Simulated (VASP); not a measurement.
## Al3B2N: relaxation of cell and atoms with PBE

The system is Al3B2N.

```
Al B N
1.0
     3.45027   -3.56911    0.00000
     3.45027    3.56911    0.00000
     0.00000    0.00000    3.08406
Al B N
3 2 1
Cartesian
  0.0000 0.0000 0.0000
  1.7251 -1.7846 1.5420
  1.7251 1.7846 1.5420
  3.4503 1.3560 0.0000
  3.4503 -1.3560 0.0000
  3.4503 0.0000 0.0000
```

The cell was generated, and may not be a known phase.

```json
{
 "Program": "VASP 6.6.1",
 "Task": "relaxation of cell and atoms",
 "Functional": "PBE",
 "Potentials or basis": "VASP PAW PBE potentials, release 64 (Al, B, N)",
 "Cutoff": "600 eV",
 "k mesh": "8 × 8 × 12",
 "Occupations": "gaussian, width 0.1 eV",
 "Spin": "no spin polarisation",
 "Dipole correction": "no",
 "Further INCAR settings": "ALGO = Normal; EDIFF = 1e-06; IBRION = 2; EDIFFG = -0.01; NSW = 100; ISIF = 3"
}
```

```yaml
Relaxed_volume: 12.51 Å³/atom
Relaxed_cell: a = 5.009 Å, b = 5.009 Å, c = 2.994 Å, α = 90.00°, β = 90.00°, γ = 92.13°
Space_group_after_relaxing_to_0.1_Å: Cmmm (No. 65)
Energy_gained_by_relaxing: 5.0 meV/atom
Ionic_steps: 10
Pressure_after_relaxing: 0.0 GPa
Largest_force_after_relaxing: 0.005 eV/Å
Band_gap_on_the_k_mesh: zero (bands 10 and 11 overlap by 2.79 eV)
```

Forces on the atoms (eV/Å):
```
Al   0.000  0.000  0.000
Al   0.000  0.000  0.000
Al   0.000  0.000  0.000
B    0.000  0.005  0.000
B    0.000 -0.005  0.000
N    0.000  0.000  0.000
```

Step by step:
| step | energy change (eV) | largest force (eV/Å) | pressure (GPa) | volume (Å³) |
| --- | --- | --- | --- | --- |
| 1 | 0.0000 | 0.0172 | -0.55 | 75.96 |
| 2 | -0.0214 | 0.2312 | -0.57 | 75.47 |
| 3 | -0.0258 | 0.3784 | -0.55 | 75.15 |
| 4 | -0.0157 | 0.7228 | 2.12 | 74.34 |
| 5 | -0.0293 | 0.0213 | 0.33 | 74.87 |
| 6 | -0.0300 | 0.0009 | 0.07 | 75.06 |
| 7 | -0.0301 | 0.0059 | -0.03 | 75.13 |
| 8 | -0.0301 | 0.0214 | -0.05 | 75.11 |
| 9 | -0.0301 | 0.0135 | -0.04 | 75.12 |
| 10 | -0.0301 | 0.0047 | 0.03 | 75.07 |

Final structure:
```
Al B N
1.0
     3.47576   -3.60718    0.00000
     3.47576    3.60718    0.00000
     0.00000    0.00000    2.99390
Al B N
3 2 1
Direct
  0.00000 0.00000 0.00000
  0.50000 0.00000 0.50000
  0.00000 0.50000 0.50000
  0.31189 0.68811 0.00000
  0.68811 0.31189 0.00000
  0.50000 0.50000 0.00000
```

Levels at points of the mesh, in eV from the Fermi level:
| k point | band 6 | band 7 | band 8 | band 9 | band 10 | band 11 | band 12 | band 13 | band 14 |
| --- | --- | --- | --- | --- | --- | --- | --- | --- | --- |
| (0.00, 0.00, 0.00) | -6.26 | -3.59 | -2.64 | -2.17 | 0.41 | 2.35 | 2.43 | 2.94 | 3.73 |
| (0.50, 0.00, 0.00) | -4.88 | -3.54 | -2.69 | -1.29 | -0.50 | 1.80 | 3.55 | 4.22 | 4.60 |
| (0.50, 0.50, 0.00) | -3.49 | -3.44 | -2.29 | -1.36 | 1.68 | 2.44 | 2.56 | 2.59 | 4.15 |
| (0.00, 0.00, 0.50) | -4.20 | -4.08 | -4.06 | -3.65 | -0.64 | 0.23 | 0.69 | 1.99 | 2.01 |
| (0.50, 0.00, 0.50) | -6.00 | -4.79 | -2.25 | -1.92 | -1.27 | -0.06 | 0.17 | 0.87 | 2.07 |
| (0.50, 0.50, 0.50) | -5.69 | -5.46 | -4.04 | -2.96 | -0.74 | 0.30 | 0.53 | 1.80 | 4.81 |

Run time: 7.3 min on 1 thread of AMD EPYC 9R45 96-Core Processor (Zen 5) (shared host), peak memory 0.32 GiB.
